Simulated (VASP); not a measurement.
# CoSi2 (R-3m) in VASP: notebook, part 2 of 2

VASP 6.6.1.

### Step 3. Single point, PBEsol (atoms displaced along a vibrational mode)

INCAR reads:

```
SYSTEM = CoSi2
ALGO = Normal
EDIFF = 1E-6
ENCUT = 520
GGA = PS
ISIF = 2
ISMEAR = 0
LASPH = .True.
LCHARG = .True.
LELF = .True.
LREAL = .False.
LVHAR = .True.
LWAVE = .False.
NBANDS = 16
NELM = 100
PREC = Accurate
SIGMA = 0.15
```

KPOINTS reads:

```
k-points
0
Gamma
  16 16 16
  0 0 0
```

POSCAR reads:

```
CoSi2
1.0
    0.0000000000      2.6562539604      2.6562539604
    2.6562539604      0.0000000000      2.6562539604
    2.6562539604      2.6562539604      0.0000000000
Co Si
1 2
Direct
    0.0000000000      0.0000000000      0.0000000000
    0.2744524455      0.2744524455      0.2744524455
    0.7255475545      0.7255475545      0.7255475545
```

Potentials or basis: VASP PAW PBE potentials, release 64 (Co, Si).

On the command line:

```console
$ cat potpaw_PBE.64/Co/POTCAR potpaw_PBE.64/Si/POTCAR > POTCAR
$ mpirun -np 1 vasp_std > vasp.out
```

OUTCAR:

```text
SYSTEM = CoSi2
   EDIFF = 1E-6
   ENCUT = 520
   GGA = PS
   ISIF = 2
   ISMEAR = 0
   LASPH = .True.
   LREAL = .False.
   NELM = 100
   PREC = Accurate

 ion  position               nearest neighbor table
   1  0.000  0.000  0.000-   3 2.24   3 2.24   3 2.24   2 2.24   2 2.24   2 2.24   3 2.53   2 2.53

   2  0.274  0.274  0.274-   1 2.24   1 2.24   1 2.24   3 2.42   3 2.42   3 2.42   1 2.53   3 2.94
                             3 2.94   3 2.94
   3  0.726  0.726  0.726-   1 2.24   1 2.24   1 2.24   2 2.42   2 2.42   2 2.42   1 2.53   2 2.94
                             2 2.94   2 2.94

  LATTYP: Found a face centered cubic cell.
 ALAT       =     5.3125079208

  Lattice vectors:

 A1 = (   0.0000000000,   2.6562539604,   2.6562539604)
 A2 = (   2.6562539604,   0.0000000000,   2.6562539604)
 A3 = (   2.6562539604,   2.6562539604,   0.0000000000)

Analysis of symmetry for initial positions (statically):
=====================================================================
 Subroutine PRICEL returns:
 Original cell was already a primitive cell.

 Routine SETGRP: Setting up the symmetry group for a
 face centered cubic supercell.

 Subroutine GETGRP returns: Found 12 space group operations
 (whereof 12 operations were pure point group operations)
 out of a pool of 48 trial point group operations.

The static configuration has the point symmetry D_3d.

Analysis of symmetry for dynamics (positions and initial velocities):
=====================================================================
 Subroutine PRICEL returns:
 Original cell was already a primitive cell.

 Routine SETGRP: Setting up the symmetry group for a
 face centered cubic supercell.

 Subroutine GETGRP returns: Found 12 space group operations
[... 115 lines left out ...]
   PSTRESS=    0.0 pullay stress
   NELECT =      17.0000    total number of electrons
   NUPDOWN=      -1.0000    fix difference up-down
   EMIN   =  10.00;   EMAX   =-10.00  energy-range for DOS
   EFERMI =   0.00;   METHOD = LEGACY
   ISMEAR =     0;   SIGMA  =   0.15  broadening in eV -4-tet -1-fermi 0-gaus
   EFERMI_NEDOS =   21; number of points for ismear=-14 and -15
   IALGO  =     38    algorithm
   IMIX   =      4    mixing-type and parameters
     AMIX     =   0.40;   BMIX     =  1.00
     AMIX_MAG =   1.60;   BMIX_MAG =  1.00
  volume/ion in A,a.u.               =      12.49        84.32
  Fermi-wavevector in a.u.,A,eV,Ry     =   1.257800  2.376897 21.525240  1.582061
  Thomas-Fermi vector in A             =   2.391441
   LORBIT       =      0    0 simple, 1 ext, 2 COOP (PROOUT), +10 PAW based schemes
   GGA     = PS    functional components
   LHFCALC =     F    Hartree Fock is set to
   AEXX    =    0.0000 exact exchange contribution
   IVDW    =     0    specifies the selected vdW correction
   LEPSILON=     F    determine dielectric tensor
   LRPA    =     F    only Hartree local field effects (RPA)
 non-spin polarized calculation
 Gauss-broadening in eV      SIGMA  =   0.15
  energy-cutoff  :      520.00
  volume of cell :       37.48
 maximum number of plane-waves:      1036
   NGX = 13   NGY = 13   NGZ = 13

 number of electron      17.0000005 magnetization

 Free energy of the ion-electron system (eV)
  ---------------------------------------------------
  ext. energy  EPLUGINS =         0.00000000
  ---------------------------------------------------
  free energy    TOTEN  =       -20.46377398 eV

  energy without entropy =      -20.45257185  energy(sigma->0) =      -20.45817292

 E-fermi :  10.4620     XC(G=0): -11.9431

 val. band max:       10.4578721000   @ k =   0.2500   0.1875   0.4375
 cond. band min:      10.4645614323   @ k =   0.1250   0.0625  -0.0625
 fundamental gap:      0.0066893323
 Fermi energy:        10.4620062160

 k-point     1 :       0.0000    0.0000    0.0000
  band No.  band energies     occupation
      1      -3.1370      2.00000
      2       5.7653      2.00000
      3       5.7653      2.00000
      4       6.6412      2.00000
      5       8.4084      2.00000
      6       8.4084      2.00000
[... 433 lines left out ...]
      3       5.7602      2.00000
      4       5.9081      2.00000
      5       8.2551      2.00000
      6       8.4957      2.00000
[... 8 lines left out ...]
     15      17.2449      0.00000
     16      17.9015      0.00000

 [... further k-points ...]
[... 5 lines left out ...]
  --------------------------------------------------------------------------------------
  -------------------------------------------------------------------------------------
  Total        1.7128895      1.7128895      1.7128895     -2.0512820     -2.0512820     -2.0512820
  in kB       73.2151813     73.2151813     73.2151813    -87.6793199    -87.6793199    -87.6793199
  external PRESSURE =      73.2151813 kB  Pullay stress =       0.0000000 kB

 VOLUME and BASIS-vectors are now :
 -----------------------------------------------------------------------------
  energy-cutoff  :      520.00
  volume of cell :       37.48
      direct lattice vectors                 reciprocal lattice vectors
     0.000000000  2.656253960  2.656253960    -0.188235013  0.188235013  0.188235013
     2.656253960  0.000000000  2.656253960     0.188235013 -0.188235013  0.188235013
     2.656253960  2.656253960  0.000000000     0.188235013  0.188235013 -0.188235013

 POSITION                                       TOTAL-FORCE (eV/Angst)
 -----------------------------------------------------------------------------------
      0.00000      0.00000      0.00000         0.000000     -0.000000     -0.000000
      1.45803      1.45803      1.45803        -1.233460     -1.233460     -1.233460
      3.85448      3.85448      3.85448         1.233460      1.233460      1.233460
 -----------------------------------------------------------------------------------
    total drift:                                0.000000     -0.000000     -0.000000

  FREE ENERGIE OF THE ION-ELECTRON SYSTEM (eV)
  ---------------------------------------------------
  free  energy   TOTEN  =       -20.4637739835 eV

  energy  without entropy=      -20.4525718540  energy(sigma->0) =      -20.45817292
```

OSZICAR:

```text
N       E                     dE             d eps       ncg     rms          rms(c)
DAV:   1     0.608325703591E+02    0.60833E+02   -0.68237E+03 13432   0.102E+03
DAV:   2    -0.188731344352E+02   -0.79706E+02   -0.71082E+02 14960   0.205E+02
DAV:   3    -0.220928590149E+02   -0.32197E+01   -0.31619E+01 17464   0.458E+01
DAV:   4    -0.221493252254E+02   -0.56466E-01   -0.56432E-01 15984   0.579E+00
DAV:   5    -0.221510594473E+02   -0.17342E-02   -0.17342E-02 17680   0.105E+00    0.159E+01
DAV:   6    -0.257319026458E+02   -0.35808E+01   -0.24335E+01 14128   0.107E+02    0.178E+01
DAV:   7    -0.205246544664E+02    0.52072E+01   -0.11302E+01 16640   0.844E+01    0.375E+00
DAV:   8    -0.205034193853E+02    0.21235E-01   -0.82106E-01 16648   0.608E+00    0.203E+00
DAV:   9    -0.204643088797E+02    0.39111E-01   -0.96495E-02 16464   0.595E+00    0.495E-01
DAV:  10    -0.204638018577E+02    0.50702E-03   -0.61944E-03 19560   0.109E+00    0.115E-01
DAV:  11    -0.204637675240E+02    0.34334E-04   -0.48259E-04 19904   0.347E-01    0.423E-02
DAV:  12    -0.204637743093E+02   -0.67853E-05   -0.21460E-05 16496   0.405E-02    0.998E-03
DAV:  13    -0.204637739835E+02    0.32581E-06   -0.40228E-06 17360   0.336E-02
   1 F= -.20463774E+02 E0= -.20458173E+02  d E =-.112021E-01
```

Run time: 5.3 min. Hardware: 1 thread of Intel Xeon 8259CL, shared host; peak memory 0.36 GiB.

What came out:

| Quantity | Value |
| --- | --- |
| Free energy | -20.4638 eV |
| Pressure | 7.3 GPa |
| Largest force | 2.136 eV/Å |
| Band gap on the k mesh | zero (an odd number of electrons rules out a gap without spin polarisation) |

Forces in eV/Å, atoms in the order of the input:
```
Co   0.000  0.000  0.000
Si  -1.233 -1.233 -1.233
Si   1.233  1.233  1.233
```

Caveat: the cell differs from its parent crystal (atoms displaced along a vibrational mode); the cell stands under pressure; the PAW data sets were made with another functional, which shifts forces and pressure a little; the run has no spin polarisation.
